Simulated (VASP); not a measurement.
InSe:

```
In Se
1.0
     5.82639   -2.05465    0.00000
     5.82639    2.05465    0.00000
    -1.72323    0.00000    4.77135
In Se
2 2
Direct
  0.88820 0.88820 0.04684
  0.11180 0.11180 0.95316
  0.66093 0.66093 0.66896
  0.33907 0.33907 0.33104
```

Base run:

| Item | Value |
| --- | --- |
| Program | VASP 6.6.1 |
| Functional | PBE |
| Potentials or basis | VASP PAW PBE potentials, release 64 (In_d, Se) |
| Cutoff | 520 eV |
| k mesh | 7 × 7 × 6 |
| Occupations | fermi-dirac, width 0.05 eV |
| Spin | no spin polarisation |

Its results: band gap on the k mesh 1.14 eV (least direct gap 1.22 eV); pressure 1.6 GPa; largest force 0.252 eV/Å.

Task: The run is repeated on the same cell with these changes: functional from PBE to PBEsol-based screened hybrid with 25 % exact exchange; k mesh from 7 × 7 × 6 to 4 × 4 × 3. What comes out?

Result: Band gap on the k mesh 2.00 eV (least direct gap 2.04 eV); pressure -2.2 GPa; largest force 0.216 eV/Å.

Several settings changed at once.

Caveats: some runs use coarse meshes; spin-orbit coupling is left out, which moves the levels of the heavy elements; the PAW data sets were made with another functional, which shifts forces and pressure a little (at least some runs).

A k mesh can miss the band edges.

Of two timed runs behind this (inputs of 4 atoms), the shorter needed 10 min of wall time and the longer 45 min, on 1 to 2 MPI ranks of AMD EPYC 7571 or Intel Xeon Platinum 8488C (Sapphire Rapids). Of these: PBE single point, 10 min on one MPI rank. Launch command of the longer: `mpirun -np 2 vasp_std > vasp.out`. The hosts were shared with other jobs.
